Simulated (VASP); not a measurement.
# MoS2 (P-3m1) in VASP: a series of runs, part 2 of 2

VASP 6.6.1.

### Step 3. Single point, r2SCAN

This run uses another cell than the first one, of 18.22 Å³/atom.

Input file POSCAR:

```
MoS2
1.0
    3.1838452610      0.0000000000      0.0000000000
   -1.5919221373      2.7572902071      0.0000000000
    0.0000000000      0.0000000000      6.2271588526
Mo S
1 2
Direct
    0.0000000000      0.0000000000      0.5000000000
    0.3333333333      0.6666666667      0.2553190000
    0.6666666667      0.3333333333      0.7446810000
```

Input file INCAR.step1:

```
SYSTEM = MoS2
  PREC = Accurate
  ENCUT = 550
  ISMEAR = -1
  SIGMA = 0.15
  LREAL = .FALSE.
  LASPH = .TRUE.
  NELM = 120
  NBANDS = 20
  GGA = PE
  ALGO = Normal
  EDIFF = 1E-5
  LWAVE = .TRUE.
  LCHARG = .FALSE.
  GGA_COMPAT = .FALSE.
```

Input file INCAR.step2:

```
SYSTEM = MoS2
  PREC = Accurate
  ENCUT = 550
  EDIFF = 1E-6
  ISMEAR = -1
  SIGMA = 0.15
  LREAL = .FALSE.
  LASPH = .TRUE.
  NELM = 120
  ALGO = Normal
  ISIF = 2
  LWAVE = .FALSE.
  LCHARG = .FALSE.
  METAGGA = R2SCAN
  LMIXTAU = .TRUE.
  NBANDS = 20
  ISTART = 1
  GGA_COMPAT = .FALSE.
```

Input file KPOINTS:

```
regular mesh
0
G
  8 8 4
  0 0 0
```

Potentials or basis: VASP PAW PBE potentials, release 64 (Mo_sv, S).

Started as:

```console
cat potpaw_PBE.64/Mo_sv/POTCAR potpaw_PBE.64/S/POTCAR > POTCAR
cp INCAR.step1 INCAR
mpirun -np 1 vasp_std > vasp.out
cp INCAR.step2 INCAR
mpirun -np 1 vasp_std > vasp.out
```

OUTCAR:

```text
SYSTEM = MoS2
   PREC = Accurate
   ENCUT = 550
   EDIFF = 1E-6
   ISMEAR = -1
   LREAL = .FALSE.
   LASPH = .TRUE.
   NELM = 120
   ISIF = 2
   METAGGA = R2SCAN
   ISTART = 1

 ion  position               nearest neighbor table
   1  0.000  0.000  0.500-   2 2.39   3 2.39   3 2.39   2 2.39   3 2.39   2 2.39
   2  0.333  0.667  0.255-   1 2.39   1 2.39   1 2.39
   3  0.667  0.333  0.745-   1 2.39   1 2.39   1 2.39

  LATTYP: Found a hexagonal cell.
 ALAT       =     3.1838452610
 C/A-ratio  =     1.9558610241

  Lattice vectors:

 A1 = (   3.1838452610,   0.0000000000,   0.0000000000)
 A2 = (  -1.5919221373,   2.7572902071,   0.0000000000)
 A3 = (   0.0000000000,   0.0000000000,   6.2271588526)

Analysis of symmetry for initial positions (statically):
=====================================================================
 Subroutine PRICEL returns:
 Original cell was already a primitive cell.

 Routine SETGRP: Setting up the symmetry group for a
 hexagonal supercell.

 Subroutine GETGRP returns: Found 12 space group operations
 (whereof 12 operations were pure point group operations)
 out of a pool of 24 trial point group operations.

The static configuration has the point symmetry D_3d.

Analysis of symmetry for dynamics (positions and initial velocities):
=====================================================================
 Subroutine PRICEL returns:
 Original cell was already a primitive cell.

 Routine SETGRP: Setting up the symmetry group for a
 hexagonal supercell.

 Subroutine GETGRP returns: Found 12 space group operations
 (whereof 12 operations were pure point group operations)
 out of a pool of 24 trial point group operations.

The dynamic configuration has the point symmetry D_3d.

 Subroutine INISYM returns: Found 12 space group operations
 (whereof 12 operations are pure point group operations),
 and found     1 'primitive' translations

[... 110 lines left out ...]
   EFERMI =   0.00;   METHOD = LEGACY
   ISMEAR =    -1;   SIGMA  =   0.15  broadening in eV -4-tet -1-fermi 0-gaus
   EFERMI_NEDOS =   21; number of points for ismear=-14 and -15
   IALGO  =     38    algorithm
   IMIX   =      4    mixing-type and parameters
     AMIX     =   0.40;   BMIX     =  1.00
     AMIX_MAG =   1.60;   BMIX_MAG =  1.00
  volume/ion in A,a.u.               =      18.22       122.97
  Fermi-wavevector in a.u.,A,eV,Ry     =   1.277883  2.414849 22.218116  1.632985
  Thomas-Fermi vector in A             =   2.410457
   LORBIT       =      0    0 simple, 1 ext, 2 COOP (PROOUT), +10 PAW based schemes
   METAGGA = R2SCAN    functional components
   LHFCALC =     F    Hartree Fock is set to
   AEXX    =    0.0000 exact exchange contribution
   IVDW    =     0    specifies the selected vdW correction
   LEPSILON=     F    determine dielectric tensor
   LRPA    =     F    only Hartree local field effects (RPA)
 non-spin polarized calculation
  energy-cutoff  :      550.00
  volume of cell :       54.67
 maximum number of plane-waves:      1613
   NGX = 13   NGY = 13   NGZ = 23

 number of electron      25.9999998 magnetization

 Free energy of the ion-electron system (eV)
  ---------------------------------------------------
  ext. energy  EPLUGINS =         0.00000000
  ---------------------------------------------------
  free energy    TOTEN  =       -44.15197845 eV

  energy without entropy =      -44.05346014  energy(sigma->0) =      -44.10271930

 E-fermi :   7.3439     XC(G=0): -11.3168

 val. band max:        7.3175115822   @ k =   0.0000   0.0000   0.5000
 cond. band min:       7.3602937774   @ k =   0.3750   0.2500   0.2500
 fundamental gap:      0.0427821952
 Fermi energy:         7.3438796941

 k-point     1 :       0.0000    0.0000    0.0000
  band No.  band energies     occupation
      1     -56.4162      2.00000
      2     -29.7654      2.00000
      3     -29.6814      2.00000
      4     -29.6813      2.00000
      5      -8.4842      2.00000
      6      -6.8477      2.00000
[... 541 lines left out ...]
     19      15.3344      0.00000
     20      16.8185      0.00000

 [... further k-points ...]

------------------------ aborting loop because EDIFF is reached ----------------------------------------

  FORCE on cell =-STRESS in cart. coord.  units (eV):
  Direction    XX          YY          ZZ          XY          YZ          ZX
  --------------------------------------------------------------------------------------
  -------------------------------------------------------------------------------------
  Total        2.1137423      2.1137413      2.3714062      0.0000004      0.0000000     -0.0000000
  in kB       61.9495628     61.9495327     69.5011763      0.0000111      0.0000000     -0.0000000
  external PRESSURE =      64.4667572 kB  Pullay stress =       0.0000000 kB

 VOLUME and BASIS-vectors are now :
 -----------------------------------------------------------------------------
  energy-cutoff  :      550.00
  volume of cell :       54.67
      direct lattice vectors                 reciprocal lattice vectors
     3.183845261  0.000000000  0.000000000     0.314085616  0.181337403  0.000000000
    -1.591922137  2.757290207  0.000000000     0.000000000  0.362674918  0.000000000
     0.000000000  0.000000000  6.227158853     0.000000000  0.000000000  0.160586878

 POSITION                                       TOTAL-FORCE (eV/Angst)
 -----------------------------------------------------------------------------------
      0.00000      0.00000      3.11358         0.000000      0.000000      0.000000
      0.00000      1.83819      1.58991        -0.000000      0.000000     -0.777497
      1.59192      0.91910      4.63725         0.000000     -0.000000      0.777497
 -----------------------------------------------------------------------------------
    total drift:                                0.000000      0.000000      0.000000

  FREE ENERGIE OF THE ION-ELECTRON SYSTEM (eV)
  ---------------------------------------------------
  free  energy   TOTEN  =       -44.1519784532 eV

  energy  without entropy=      -44.0534601416  energy(sigma->0) =      -44.10271930
```

It took 1.8 min on 1 thread of Intel Xeon 8481C, shared host; peak memory 0.19 GiB.

What came out:

| Property | Result |
| --- | --- |
| Free energy | -44.1520 eV |
| Pressure | 6.4 GPa |
| Largest force | 0.777 eV/Å |
| Band gap on the k mesh | zero (bands 13 and 14 overlap by 0.68 eV) |

Forces in eV/Å, atoms in the order of the input:
```
Mo   0.000  0.000  0.000
S    0.000  0.000 -0.777
S    0.000  0.000  0.777
```

Caveat: the cell stands under pressure; the PAW data sets were made with another functional, which shifts forces and pressure a little.

The gap in the log of VASP goes by the Fermi energy; the results here count the filled bands.